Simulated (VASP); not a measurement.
The system is NaCl.

```
CELL_PARAMETERS angstrom
0.00000 2.80175 2.80175
2.80175 0.00000 2.80175
2.80175 2.80175 0.00000
ATOMIC_POSITIONS crystal
Na 0.00000 0.00000 0.00000
Cl 0.50000 0.50000 0.50000
```

* Program: VASP 6.6.1
* Task: relaxation of cell and atoms
* Functional: PBE
* Potentials or basis: VASP PAW PBE potentials, release 64 (Na_pv, Cl)
* Cutoff: 500 eV
* k mesh: 10 × 10 × 10
* Occupations: gaussian, width 0.02 eV
* Spin: no spin polarisation

At the start: pressure 1.2 GPa; volume 21.99 Å³/atom.

Where does the relaxation end?

Over 4 steps the energy falls by 3.8 meV/atom and the volume is 23.02 Å³/atom (+4.7 %); space group Fm-3m (No. 225, to 0.1 Å) before and after.

Step by step:
```tsv
step	energy change (eV)	largest force (eV/Å)	pressure (GPa)	volume (Å³)
1	0.0000	0.0000	1.24	43.99
2	-0.0061	0.0000	0.54	45.08
3	-0.0076	0.0000	-0.03	46.10
4	-0.0076	0.0000	0.01	46.05
```

Final structure:
```
Na Cl
1.0
     0.00000    2.84480    2.84480
     2.84480    0.00000    2.84480
     2.84480    2.84480    0.00000
Na Cl
1 1
Direct
  0.00000 0.00000 0.00000
  0.50000 0.50000 0.50000
```

Cost: the PBE cell relaxation behind this (2 atoms in its input) needed 67 s of wall time on one MPI rank of Intel Xeon 8481C. The command was `mpirun -np 1 vasp_std > vasp.out`. The host was shared with other jobs, which can slow a run.
